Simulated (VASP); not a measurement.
Crystal: Al2H.

```
CELL_PARAMETERS angstrom
1.45000 0.83716 5.10000
-1.45000 0.83716 5.10000
0.00000 -1.67432 5.10000
ATOMIC_POSITIONS crystal
Al 0.50000 0.50000 0.50000
Al 0.00000 0.00000 0.00000
H 0.87500 0.87500 0.87500
```

```yaml
Program: VASP 6.6.1
Task: relaxation of cell and atoms
Functional: PBE
Potentials_or_basis: VASP PAW PBE potentials, release 64 (Al, H)
Cutoff: 500 eV
k_mesh: 8 × 8 × 8
Occupations: gaussian, width 0.2 eV
Spin: no spin polarisation
```

At the start: pressure 1.6 GPa; volume 12.38 Å³/atom.

Question: How do energy, volume and symmetry change on relaxing?

Answer: Over 9 steps the energy falls by 62.2 meV/atom and the volume is 12.56 Å³/atom (+1.5 %); space group R3m (No. 160, to 0.1 Å) before and after.

The path:
| step | energy change (eV) | largest force (eV/Å) | pressure (GPa) | volume (Å³) |
| --- | --- | --- | --- | --- |
| 1 | 0.0000 | 0.9748 | 1.62 | 37.14 |
| 2 | -0.0699 | 0.6732 | -0.22 | 37.82 |
| 3 | -0.1080 | 0.1904 | -2.13 | 38.92 |
| 4 | -0.1271 | 0.1191 | -0.45 | 37.90 |
| 5 | -0.1303 | 0.1554 | 0.62 | 37.33 |
| 6 | -0.1501 | 0.1278 | 0.75 | 37.21 |
| 7 | -0.1801 | 0.1279 | 1.99 | 36.73 |
| 8 | -0.1833 | 0.0452 | -1.00 | 38.39 |
| 9 | -0.1866 | 0.0758 | 0.17 | 37.69 |

Final structure:
```
Al H
1.0
     1.40944    0.81374    5.47688
    -1.40944    0.81374    5.47688
     0.00000   -1.62748    5.47688
Al H
2 1
Direct
  0.48454 0.48454 0.48454
  0.00636 0.00636 0.00636
  0.88411 0.88411 0.88411
```

Caveat: the relaxation stopped at a loose force limit of 0.08 eV/Å, so its end isn't a converged minimum.

The PBE cell relaxation behind this (3 atoms in its input) needed 7 min of wall time on one MPI rank of Intel Xeon 8481C. Command: `mpirun -np 1 vasp_std > vasp.out`. The host was shared, so the time is rough.
